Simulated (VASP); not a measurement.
# AlCu3 (Pmmm) in VASP: notebook

AlCu3 is run at these levels: PBE; tasks: single point.

Program: VASP 6.6.1. These are calculated values, not measurements. Logs are shortened: lines on timing, memory, paths and dates and some standing lists are left out, and cuts for length are marked.

**1. The cell of the first run**

The structure is orthorhombic, space group Pmmm (No. 47). The conventional cell has a = 2.672 Å, b = 3.779 Å, c = 5.344 Å, α = 90.00°, β = 90.00°, γ = 90.00°. Al (site symmetry mmm) has 2 Al at 2.67 Å and 10 Cu at 2.67 Å within 3.5 Å. Within 3.5 Å of Cu (site symmetry mm2) lie 8 Cu at 2.67 Å and 4 Al at 2.67 Å. Within 3.5 Å of Cu (site symmetry mmm) lie 2 Al at 2.67 Å and 10 Cu at 2.67 Å.

**2. Single point, PBE**

The input, INCAR:

```
SYSTEM = AlCu3
ALGO = Fast ; EDIFF = 1E-6
ENCUT = 520 ; GGA = PE
ISIF = 2 ; ISMEAR = 0
LASPH = .TRUE. ; LCHARG = .FALSE.
LREAL = .FALSE. ; LWAVE = .FALSE.
NBANDS = 26 ; NELM = 60
PREC = Accurate ; SIGMA = 0.1
```

The input, KPOINTS:

```
k-points
0
G
  6 4 4
  0 0 0
```

The input, POSCAR:

```
AlCu3
1.0
    2.6718364800      0.0000000000      0.0000000000
    0.0000000000      3.7785473900      0.0000000000
    0.0000000000      0.0000000000      5.3436729600
Al Cu
1 3
Direct
    0.5000000000      0.5000000000      0.0000000000
    0.0000000000      0.0000000000      0.7500000000
    0.0000000000      0.0000000000      0.2500000000
    0.5000000000      0.5000000000      0.5000000000
```

Potentials or basis: VASP PAW PBE potentials, release 64 (Al, Cu).

Launch:

```console
$ cat potpaw_PBE.64/Al/POTCAR potpaw_PBE.64/Cu/POTCAR > POTCAR
$ mpirun -np 1 vasp_std > vasp.out
```

OUTCAR:

```text
SYSTEM = AlCu3
   EDIFF = 1E-6
   ENCUT = 520
   GGA = PE
   ISIF = 2
   ISMEAR = 0
   LASPH = .TRUE.
   LREAL = .FALSE.
   NELM = 60
   PREC = Accurate

 ion  position               nearest neighbor table
   1  0.500  0.500  0.000-   4 2.67   4 2.67   2 2.67   3 2.67   2 2.67   3 2.67   2 2.67   3 2.67
                             2 2.67   3 2.67
   2  0.000  0.000  0.750-   3 2.67   3 2.67   4 2.67   1 2.67   1 2.67   4 2.67   1 2.67   4 2.67
                             1 2.67   4 2.67
   3  0.000  0.000  0.250-   2 2.67   2 2.67   4 2.67   1 2.67   1 2.67   4 2.67   1 2.67   4 2.67
                             1 2.67   4 2.67
   4  0.500  0.500  0.500-   1 2.67   1 2.67   3 2.67   2 2.67   2 2.67   3 2.67   2 2.67   3 2.67
                             2 2.67   3 2.67

  LATTYP: Found a simple orthorhombic cell.
 ALAT       =     2.6718364800
 B/A-ratio  =     1.4142135637
 C/A-ratio  =     2.0000000000

  Lattice vectors:

 A1 = (   2.6718364800,   0.0000000000,   0.0000000000)
 A2 = (   0.0000000000,   3.7785473900,   0.0000000000)
 A3 = (   0.0000000000,   0.0000000000,   5.3436729600)

Analysis of symmetry for initial positions (statically):
=====================================================================
 Subroutine PRICEL returns:
 Original cell was already a primitive cell.

 Routine SETGRP: Setting up the symmetry group for a
 simple orthorhombic supercell.

 Subroutine GETGRP returns: Found  8 space group operations
 (whereof  8 operations were pure point group operations)
 out of a pool of  8 trial point group operations.

The static configuration has the point symmetry D_2h.

Analysis of symmetry for dynamics (positions and initial velocities):
=====================================================================
 Subroutine PRICEL returns:
 Original cell was already a primitive cell.

 Routine SETGRP: Setting up the symmetry group for a
 simple orthorhombic supercell.

 Subroutine GETGRP returns: Found  8 space group operations
 (whereof  8 operations were pure point group operations)
 out of a pool of  8 trial point group operations.

The dynamic configuration has the point symmetry D_2h.

 Subroutine INISYM returns: Found  8 space group operations
 (whereof  8 operations are pure point group operations),
 and found     1 'primitive' translations

----------------------------------------------------------------------------------------

                                     Primitive cell

  volume of cell :      53.9479

  direct lattice vectors                    reciprocal lattice vectors
     2.671836480  0.000000000  0.000000000     0.374274402  0.000000000  0.000000000
     0.000000000  3.778547390  0.000000000     0.000000000  0.264651967  0.000000000
     0.000000000  0.000000000  5.343672960     0.000000000  0.000000000  0.187137201

  length of vectors
     2.671836480  3.778547390  5.343672960     0.374274402  0.264651967  0.187137201

  position of ions in fractional coordinates (direct lattice)
     0.500000000  0.500000000  0.000000000
     0.000000000  0.000000000  0.750000000
     0.000000000  0.000000000  0.250000000
     0.500000000  0.500000000  0.500000000

  ion indices of the primitive-cell ions
   primitive index   ion index
                 1           1
                 2           2
                 3           3
                 4           4

----------------------------------------------------------------------------------------

 KPOINTS: k-points

Automatic generation of k-mesh.
 Grid dimensions read from file:
 generate k-points for:    6    4    4

 Generating k-lattice:

  Cartesian coordinates                     Fractional coordinates (reciprocal lattice)
     0.062379067  0.000000000  0.000000000     0.166666667  0.000000000  0.000000000
     0.000000000  0.066162992  0.000000000     0.000000000  0.250000000  0.000000000
     0.000000000  0.000000000  0.046784300     0.000000000  0.000000000  0.250000000

  Length of vectors
     0.062379067  0.066162992  0.046784300

  Shift w.r.t. Gamma in fractional coordinates (k-lattice)
     0.000000000  0.000000000  0.000000000

 Subroutine IBZKPT returns following result:
 ===========================================

 Found     36 irreducible k-points:

 Following reciprocal coordinates:
            Coordinates               Weight
  0.000000  0.000000  0.000000      1.000000
  0.166667  0.000000  0.000000      2.000000
  0.333333  0.000000  0.000000      2.000000
  0.500000  0.000000  0.000000      1.000000
  0.000000  0.250000  0.000000      2.000000
  0.166667  0.250000  0.000000      4.000000
[... 16 lines left out ...]
  0.333333  0.500000  0.250000      4.000000
  0.500000  0.500000  0.250000      2.000000
 [... further k-points ...]
   k-points           NKPTS =     36   k-points in BZ     NKDIM =     36   number of bands    NBANDS=     26
   number of dos      NEDOS =    301   number of ions     NIONS =      4
   total plane-waves  NPLWV =  22400
   dimension x,y,z NGX =    20 NGY =   28 NGZ =   40
   dimension x,y,z NGXF=    40 NGYF=   56 NGZF=   80
   ions per type =               1   3
   NGX,Y,Z   is equivalent  to a cutoff of  12.44, 12.32, 12.44 a.u.
   NGXF,Y,Z  is equivalent  to a cutoff of  24.89, 24.64, 24.89 a.u.
 SYSTEM =  AlCu3
   PREC   = accura    normal or accurate (medium, high low for compatibility)
   ISTART =      0    job   : 0-new  1-cont  2-samecut
   ICHARG =      2    charge: 1-file 2-atom 10-const
   ISPIN  =      1    spin polarized calculation?
   LNONCOLLINEAR =      F non collinear calculations
   LSORBIT =      F    spin-orbit coupling
   LASPH  =      T    aspherical Exc in radial PAW
   ENCUT  =  520.0 eV  38.22 Ry    6.18 a.u.   4.97  7.03  9.94*2*pi/ulx,y,z
   NELM   =     60;   NELMIN=  2; NELMDL= -5     # of ELM steps
   EDIFF  = 0.1E-05   stopping-criterion for ELM
   LREAL  =      F    real-space projection
   EDIFFG = 0.1E-04   stopping-criterion for IOM
   NSW    =      0    number of steps for IOM
   IBRION =     -1    ionic relax: 0-MD 1-quasi-New 2-CG
   NFREE  =      0    steps in history (QN), initial steepest desc. (CG)
   ISIF   =      2    stress and relaxation
   ISYM   =      2    0-nonsym 1-usesym 2-fastsym
   POTIM  = 0.5000    time-step for ionic-motion
   TEBEG  =    0.0;   TEEND  =   0.0 temperature during run
   PSTRESS=    0.0 pullay stress
   NELECT =      36.0000    total number of electrons
   NUPDOWN=      -1.0000    fix difference up-down
   EMIN   =  10.00;   EMAX   =-10.00  energy-range for DOS
   EFERMI =   0.00;   METHOD = LEGACY
   ISMEAR =     0;   SIGMA  =   0.10  broadening in eV -4-tet -1-fermi 0-gaus
   EFERMI_NEDOS =   21; number of points for ismear=-14 and -15
   IALGO  =     68    algorithm
   IMIX   =      4    mixing-type and parameters
     AMIX     =   0.40;   BMIX     =  1.00
     AMIX_MAG =   1.60;   BMIX_MAG =  1.00
  volume/ion in A,a.u.               =      13.49        91.01
  Fermi-wavevector in a.u.,A,eV,Ry     =   1.430597  2.703437 27.845808  2.046609
  Thomas-Fermi vector in A             =   2.550425
   LORBIT       =      0    0 simple, 1 ext, 2 COOP (PROOUT), +10 PAW based schemes
   GGA     = PE    functional components
   LHFCALC =     F    Hartree Fock is set to
   AEXX    =    0.0000 exact exchange contribution
   IVDW    =     0    specifies the selected vdW correction
   LEPSILON=     F    determine dielectric tensor
   LRPA    =     F    only Hartree local field effects (RPA)
 non-spin polarized calculation
 RMM-DIIS sequential band-by-band and
 Gauss-broadening in eV      SIGMA  =   0.10
  energy-cutoff  :      520.00
  volume of cell :       53.95
 maximum number of plane-waves:      1496
 NGX is ok and might be reduce to    20
   NGX =  9   NGY = 15   NGZ = 19

 number of electron      36.0000026 magnetization

 Free energy of the ion-electron system (eV)
  ---------------------------------------------------
  ext. energy  EPLUGINS =         0.00000000
  ---------------------------------------------------
  free energy    TOTEN  =       -15.32998478 eV

  energy without entropy =      -15.32266258  energy(sigma->0) =      -15.32632368

 E-fermi :   7.3683     XC(G=0): -11.7363

 val. band max:        7.2482353115   @ k =   0.3333   0.2500   0.0000
 cond. band min:       7.3709745881   @ k =   0.3333   0.2500   0.2500
 fundamental gap:      0.1227392766
 Fermi energy:         7.3683119118

 k-point     1 :       0.0000    0.0000    0.0000
  band No.  band energies     occupation
      1      -2.6023      2.00000
      2       2.0376      2.00000
      3       2.4639      2.00000
      4       3.0178      2.00000
      5       3.3752      2.00000
      6       3.5024      2.00000
[... 18 lines left out ...]
     25      17.2182      0.00000
     26      17.9313      0.00000

 k-point     2 :       0.1667    0.0000    0.0000
  band No.  band energies     occupation
      1      -2.0178      2.00000
      2       2.4500      2.00000
      3       2.6759      2.00000
      4       3.2865      2.00000
      5       3.4500      2.00000
      6       3.4761      2.00000
[... 18 lines left out ...]
     25      15.9290      0.00000
     26      18.2202      0.00000

 k-point     3 :       0.3333    0.0000    0.0000
  band No.  band energies     occupation
      1      -0.3409      2.00000
      2       2.7981      2.00000
      3       3.0656      2.00000
      4       3.3900      2.00000
      5       3.5098      2.00000
      6       3.5542      2.00000
[... 18 lines left out ...]
     25      16.1629      0.00000
     26      16.8512      0.00000

 k-point     4 :       0.5000    0.0000    0.0000
  band No.  band energies     occupation
      1       1.8774      2.00000
      2       2.1506      2.00000
      3       2.8904      2.00000
      4       3.1925      2.00000
      5       3.3430      2.00000
      6       3.3894      2.00000
[... 18 lines left out ...]
     25      15.4187      0.00000
     26      17.6636      0.00000

 k-point     5 :       0.0000    0.2500    0.0000
  band No.  band energies     occupation
      1      -1.9538      2.00000
      2       2.0569      2.00000
      3       2.4341      2.00000
      4       2.7446      2.00000
      5       3.4272      2.00000
      6       3.8394      2.00000
[... 18 lines left out ...]
     25      18.8070      0.00000
     26      20.9147      0.00000

 k-point     6 :       0.1667    0.2500    0.0000
  band No.  band energies     occupation
      1      -1.3881      2.00000
      2       2.4020      2.00000
      3       2.8462      2.00000
      4       3.0408      2.00000
      5       3.5248      2.00000
      6       3.6820      2.00000
[... 427 lines left out ...]
 k-point    21 :       0.0000    0.5000    0.2500
  band No.  band energies     occupation
      1      -0.2607      2.00000
      2       0.6337      2.00000
      3       2.1479      2.00000
      4       2.6547      2.00000
      5       3.5774      2.00000
      6       3.8315      2.00000
[... 18 lines left out ...]
     25      19.7062      0.00000
     26      20.9199      0.00000

 k-point    22 :       0.1667    0.5000    0.2500
  band No.  band energies     occupation
      1       0.2014      2.00000
      2       1.1771      2.00000
      3       2.5115      2.00000
      4       3.0603      2.00000
      5       3.7070      2.00000
      6       3.7582      2.00000
[... 18 lines left out ...]
     25      18.4427      0.00000
     26      18.4476      0.00000

 k-point    23 :       0.3333    0.5000    0.2500
  band No.  band energies     occupation
      1       1.3980      2.00000
      2       2.4519      2.00000
      3       3.0177      2.00000
      4       3.3268      2.00000
      5       3.6468      2.00000
      6       3.9013      2.00000
[... 18 lines left out ...]
     25      15.0151      0.00000
     26      17.8343      0.00000

 k-point    24 :       0.5000    0.5000    0.2500
  band No.  band energies     occupation
      1       2.3146      2.00000
      2       3.0519      2.00000
      3       3.1421      2.00000
      4       3.1952      2.00000
      5       3.2719      2.00000
      6       3.8619      2.00000
[... 18 lines left out ...]
     25      14.4656      0.00000
     26      15.5093      0.00000

 [... further k-points ...]
[... 5 lines left out ...]
  --------------------------------------------------------------------------------------
  -------------------------------------------------------------------------------------
  Total       -1.3550761     -2.6004037     -2.6815108      0.0000000      0.0000000      0.0000000
  in kB      -40.2438609    -77.2283467    -79.6371143      0.0000000      0.0000000      0.0000000
  external PRESSURE =     -65.7031073 kB  Pullay stress =       0.0000000 kB

 VOLUME and BASIS-vectors are now :
 -----------------------------------------------------------------------------
  energy-cutoff  :      520.00
  volume of cell :       53.95
      direct lattice vectors                 reciprocal lattice vectors
     2.671836480  0.000000000  0.000000000     0.374274402  0.000000000  0.000000000
     0.000000000  3.778547390  0.000000000     0.000000000  0.264651967  0.000000000
     0.000000000  0.000000000  5.343672960     0.000000000  0.000000000  0.187137201

 POSITION                                       TOTAL-FORCE (eV/Angst)
 -----------------------------------------------------------------------------------
      1.33592      1.88927      0.00000         0.000000      0.000000      0.000000
      0.00000      0.00000      4.00775         0.000000     -0.000000     -0.110344
      0.00000      0.00000      1.33592        -0.000000      0.000000      0.110344
      1.33592      1.88927      2.67184         0.000000      0.000000      0.000000
 -----------------------------------------------------------------------------------
    total drift:                               -0.000000      0.000000      0.000000

  FREE ENERGIE OF THE ION-ELECTRON SYSTEM (eV)
  ---------------------------------------------------
  free  energy   TOTEN  =       -15.3299847794 eV

  energy  without entropy=      -15.3226625807  energy(sigma->0) =      -15.32632368
```

It took 28 s on 1 thread of Intel Xeon Platinum 8559C (Emerald Rapids), shared host; peak memory 0.17 GiB.

Results:

- Free energy: -15.3300 eV
- Pressure: -6.6 GPa
- Largest force: 0.110 eV/Å
- Band gap on the k mesh: zero (band 18 reaches 9.60 eV, above the bottom of band 19 at 5.34 eV)

Forces on the atoms (eV/Å):
```
Al   0.000  0.000  0.000
Cu   0.000  0.000 -0.110
Cu   0.000  0.000  0.110
Cu   0.000  0.000  0.000
```

Stress tensor (GPa, compression positive):
```
-4.02  0.00  0.00
 0.00 -7.72  0.00
 0.00  0.00 -7.96
```

Caveat: the k points lie up to 0.42 Å⁻¹ apart.

(Part 1 of 2 ends here.)
